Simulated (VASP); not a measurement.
Wanted: the native input for a VASP 6.6.1 run.

* Task: single point
* Functional: PBE
* Potentials or basis: VASP PAW PBE potentials, release 64 (Sc_sv, B, N)
* Cutoff: 600 eV
* k mesh: 4 × 4 × 4
* Occupations: gaussian, width 0.15 eV
* Spin: no spin polarisation
* Dipole correction: no
* Further INCAR settings: ALGO = Normal; EDIFF = 1e-06; NBANDS = 31

The structure of Sc3B2N lies in POSCAR:

```
Sc3B2N
1.0
   -2.3676411677      2.3676411677      4.6779014414
    2.3676411677     -2.3676411677      4.6779014414
    2.3676411677      2.3676411677     -4.6779014414
Sc B N
3 2 1
Direct
    0.5000000000      0.0000000000      0.5000000000
    0.0000000000      0.5000000000      0.5000000000
    0.0000000000      0.0000000000      0.0000000000
    0.7500000000      0.2500000000      0.5000000000
    0.2500000000      0.7500000000      0.5000000000
    0.5000000000      0.5000000000      0.0000000000
```

The cell was generated, and may not be a known phase.

The input as run:

INCAR

```
SYSTEM = Sc3B2N
ALGO = Normal
EDIFF = 1E-6
ENCUT = 600
GGA = PE
GGA_COMPAT = .FALSE.
ISIF = 2
ISMEAR = 0
LASPH = .TRUE.
LCHARG = .FALSE.
LREAL = .FALSE.
LWAVE = .FALSE.
NBANDS = 31
NELM = 120
PREC = Accurate
SIGMA = 0.15
```

KPOINTS

```
k-points
0
G
  4 4 4
  0 0 0
```

Potentials or basis: VASP PAW PBE potentials, release 64 (Sc_sv, B, N).

Launch:

```bash
$ cat potpaw_PBE.64/Sc_sv/POTCAR potpaw_PBE.64/B/POTCAR potpaw_PBE.64/N/POTCAR > POTCAR
$ mpirun -np 1 vasp_std > vasp.out
```

It gave:

```json
{"Pressure": "0.4 GPa", "Band gap on the k mesh": "zero (bands 22 and 23 overlap by 0.99 eV)"}
```

Caveat: the k points lie up to 0.37 Å⁻¹ apart, too coarse for converged energies and pressures of a metal.

It took 92 s on 1 thread of Intel(R) Xeon(R) Processor (Emerald Rapids) (shared host), peak memory 0.34 GiB.
